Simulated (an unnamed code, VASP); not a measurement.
# One calculation of SbAsN2, two programs

```
Sb As N
1.0
     4.21347    0.00000    0.00000
     0.00000    4.21347    0.00000
     0.00000    0.00000    5.16756
Sb As N
1 1 2
Direct
  0.00000 0.00000 0.38546
  0.50000 0.50000 0.91187
  0.50000 0.50000 0.23158
  0.50000 0.50000 0.59219
```

Alike in both runs: task relaxation of cell and atoms; functional PBE; k mesh 4 × 4 × 4; occupations gaussian, width 0.1 eV; no spin polarisation.

```csv
,VASP,unnamed code
version,VASP 6.6.1,unnamed code
potentials or method,"VASP PAW PBE potentials, release 64 (Sb, As, N)","scalar-relativistic, plane waves, PAW"
plane-wave cutoff (eV),600,420
valence electrons in the cell,20,40
```

VASP gave:

* gap on the k mesh at the Fermi level, each at its own relaxed structure (eV): none
* relaxed volume (Å³/atom): 15.13
* relaxed length of the cell vector where the two differ most in proportion (Å): 3.123

Estimate the unnamed code's values.

gap on the k mesh at the Fermi level, each at its own relaxed structure (eV): none; relaxed volume (Å³/atom): 15.21; relaxed length of the cell vector where the two differ most in proportion (Å): 3.133.

A gap of «none» marks a metal or a gap that the smearing closes. VASP's potentials hold 20 valence electrons a cell and the unnamed code's 40, so a difference there can come from the potentials and not from the codes.

The k mesh is coarse, so the values compare programs but aren't converged. Spin-orbit coupling is off throughout. Noted on VASP's run: the volume moved by over 15 %.

How long it took:

- unnamed code: 74 s of wall time on 1 thread of an Intel Xeon at 2.7 GHz, started by `dft run input.yaml --threads 1 --pin off --max-ram 2560MiB --backend cpu --events-out ev --progress --plain --runs-dir out`.

Each run was timed once on a shared host, so it is rough. The unnamed code's time covers its whole relaxation, of 15 steps. The unnamed code was a development build.
